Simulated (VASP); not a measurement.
A run of VASP 6.6.1:

INCAR

```
SYSTEM = Hf8O15
PREC = Accurate ; ENCUT = 520
EDIFF = 1E-6 ; ISMEAR = -1
SIGMA = 0.01 ; LREAL = .False.
LASPH = .True. ; NELM = 120
ALGO = Normal ; ISIF = 2
LWAVE = .False. ; LCHARG = .False.
GGA = PE ; NBANDS = 102
NELECT = 168.0 ; GGA_COMPAT = .False.
```

KPOINTS

```
Automatic mesh
0
Gamma
  1 1 1
  0.25 0.25 0.25
```

POSCAR

```
Hf8O15
1.0
   -3.6047748000      3.6047748000      5.2647067900
    3.6047748000     -3.6047748000      5.2647067900
    3.6047748000      3.6047748000     -5.2647067900
Hf O
8 15
Direct
   -0.0122613481     -0.0087292273      0.4900865097
   -0.0061349290      0.5043561841      0.0012068715
    0.4864051632      0.0000224909      0.0059423962
    0.4878866625      0.4784623567      0.4749030369
    0.0067644880      0.0127099357      0.0050532976
    0.0006912575      0.4992845400      0.4938090723
    0.5079473469      0.0033678375      0.4892037916
    0.5071674082      0.5249212219      0.0206782682
    0.1331600306      0.3506174430      0.7647406989
    0.1092600110      0.8613848040      0.2561320890
    0.5781651326      0.3452788785      0.2138795189
    0.4981076388      0.0034813171      0.7489429021
    0.4184703361      0.6585815907      0.2833125664
    0.8869674335      0.1419192269      0.2404535784
    0.8626889093      0.6536353506      0.7319544622
    0.1371911263      0.3955085113      0.2413709727
    0.1415968749      0.9035695784      0.7531555092
    0.6360467328      0.3893096829      0.7507532787
    0.6396743846      0.8847060576      0.2432756687
    0.3547358277      0.1186321743      0.2515490011
    0.3591311292      0.6140839490      0.7443958774
    0.8534678940      0.0993908293      0.7414404917
    0.8575803751      0.6082033544      0.2538474803
```

Potentials or basis: VASP PAW PBE potentials, release 64 (Hf_pv, O).

Launch:

```console
$ cat potpaw_PBE.64/Hf_pv/POTCAR potpaw_PBE.64/O/POTCAR > POTCAR
$ mpirun -np 1 vasp_std > vasp.out
```

Hardware: 1 thread of Intel(R) Xeon(R) Processor (Emerald Rapids), with other jobs on the host.

**Question.** Estimate the wall time of this run.

**Answer.** It took 87 s on 1 thread of Intel(R) Xeon(R) Processor (Emerald Rapids) (shared host), peak memory 0.42 GiB. Counts: scf iterations 16, k points 1.
